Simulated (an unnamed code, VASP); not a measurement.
**Hf in VASP and in the unnamed code**

The input POSCAR:

```
Hf
1.0
   -1.6538498904      1.6538498904      2.1500048575
    1.6538498904     -1.6538498904      2.1500048575
    1.6538498904      1.6538498904     -2.1500048575
Hf
1
Direct
    0.0000000000      0.0000000000      0.0000000000
```

INCAR.step1

```
SYSTEM = Hf
PREC = Accurate
ENCUT = 520
ISMEAR = 0
SIGMA = 0.15
LREAL = .FALSE.
LASPH = .TRUE.
NELM = 80
NBANDS = 11
GGA = PE
ALGO = Normal
EDIFF = 1E-4
LWAVE = .TRUE.
LCHARG = .FALSE.
```

The input INCAR.step2:

```
SYSTEM = Hf
PREC = Accurate
ENCUT = 520
EDIFF = 1E-6
ISMEAR = 0
SIGMA = 0.15
LREAL = .FALSE.
LASPH = .TRUE.
NELM = 80
ALGO = Normal
ISIF = 2
LWAVE = .FALSE.
LCHARG = .FALSE.
METAGGA = R2SCAN
LMIXTAU = .TRUE.
NBANDS = 11
ISTART = 1
```

The input KPOINTS:

```
regular mesh
0
G
  20 20 20
  0 0 0
```

Input for the unnamed code:

```yaml
crystal:
  lattice:
    - [-1.6538498904, 1.6538498904, 2.1500048575]
    - [1.6538498904, -1.6538498904, 2.1500048575]
    - [1.6538498904, 1.6538498904, -2.1500048575]
  atoms:
    - { symbol: Hf, position: [0.0, 0.0, 0.0] }
basis:
  ecutwfc: 500
kpoints:
  mp_grid: { grid: [20, 20, 20] }
hamiltonian:
  xc: r2scan
scf:
  occupations: { method: gaussian, width: 0.15 }
output:
  forces: true
  stress: true
  eigenvalues: true
```

Alike in both runs: task single point; functional r2SCAN; k mesh 20 × 20 × 20; occupations gaussian, width 0.15 eV; no spin polarisation.

|  | VASP | unnamed code |
| --- | --- | --- |
| version | VASP 6.6.1 | unnamed code |
| potentials or method | VASP PAW PBE potentials, release 64 (Hf_pv) | scalar-relativistic, plane waves, PAW |
| plane-wave cutoff (eV) | 520 | 500 |
| valence electrons in the cell | 10 | 26 |

```tsv
	VASP	unnamed code	unnamed code less VASP
gap on the k mesh at the Fermi level (eV)	none	none	-
pressure (GPa)	-5.1	-4.5	+0.53
traceless stress, the component that is largest in VASP (GPa)	2.57	2.56	-0.004
```

VASP's potentials were made for PBE, not for r2SCAN. A gap of «none» marks a metal or a gap that the smearing closes. VASP's potentials hold 10 valence electrons a cell and the unnamed code's 26, so a difference there can come from the potentials and not from the codes.

Spin-orbit coupling is off throughout.

Run times:

|  | VASP | unnamed code |
| --- | --- | --- |
| wall time | not given | 24 s |
| run on | 1 core | 1 thread |
| processor | Intel Xeon 6975P-C (Granite Rapids) | Arm Neoverse V2 |
| launch command | `mpirun -np 1 vasp_std > vasp.out` | `dft run input.yaml --threads 1 --pin off --max-ram 2560MiB --backend cpu --events-out ev --progress --plain --runs-dir out` |

Each time is that of a single run on a host shared with other jobs, which can slow it. A run may also have computed things that aren't shown. The unnamed code was a development build. These times show the scale of the cost.
